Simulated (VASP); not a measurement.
Fe:

```xyz
2
Lattice="1.2146 -2.1037 0.0000 1.2146 2.1037 0.0000 0.0000 0.0000 3.7596" Properties=species:S:1:pos:R:3 pbc="T T T"
Fe    1.2146    0.7012    0.9399
Fe    1.2146   -0.7012    2.8197
```

| Item | Value |
| --- | --- |
| Program | VASP 6.6.1 |
| Task | relaxation of cell and atoms |
| Functional | PBE |
| Potentials or basis | VASP PAW PBE potentials, release 64 (Fe) |
| Cutoff | 600 eV |
| k mesh | 6 × 6 × 4 |
| Occupations | fermi-dirac, width 0.1 eV |
| Spin | no spin polarisation |

At the start: pressure 20.3 GPa; volume 9.61 Å³/atom.

**Question.** How do energy, volume and symmetry change on relaxing?

**Answer.** Over 9 steps the energy falls by 38.8 meV/atom and the volume is 10.21 Å³/atom (+6.3 %); space group P6_3/mmc (No. 194, to 0.05 Å).

Step by step:
| step | energy change (eV) | largest force (eV/Å) | pressure (GPa) | volume (Å³) |
| --- | --- | --- | --- | --- |
| 1 | 0.0000 | 0.0000 | 20.35 | 19.21 |
| 2 | 0.1232 | 0.0000 | -24.19 | 22.80 |
| 3 | -0.0767 | 0.0000 | -0.85 | 20.49 |
| 4 | -0.0768 | 0.0000 | -0.32 | 20.45 |
| 5 | -0.0768 | 0.0000 | 0.04 | 20.43 |
| 6 | -0.0776 | 0.0000 | 0.36 | 20.40 |
| 7 | -0.0776 | 0.0000 | 0.32 | 20.41 |
| 8 | -0.0776 | 0.0000 | -0.40 | 20.46 |
| 9 | -0.0776 | 0.0000 | 0.03 | 20.43 |

Final structure:
```cif
data_structure
_symmetry_space_group_name_H-M 'P 1'
_symmetry_Int_Tables_number 1
_cell_length_a 2.4667
_cell_length_b 2.4667
_cell_length_c 3.8765
_cell_angle_alpha 90.000
_cell_angle_beta 90.000
_cell_angle_gamma 120.000
_cell_volume 20.43
loop_
_atom_site_label
_atom_site_type_symbol
_atom_site_fract_x
_atom_site_fract_y
_atom_site_fract_z
_atom_site_occupancy
Fe1 Fe 0.33333 0.66667 0.25000 1
Fe2 Fe 0.66667 0.33333 0.75000 1
```

Caveat: the k points lie up to 0.49 Å⁻¹ apart in the final cell; the run has no spin polarisation.

Timing: the PBE cell relaxation behind this (2 atoms in its input) took 29 s on one MPI rank of Intel Xeon Platinum 8488C (Sapphire Rapids). Command: `mpirun -np 1 vasp_std > vasp.out`. The host was shared with other jobs, which can slow a run.
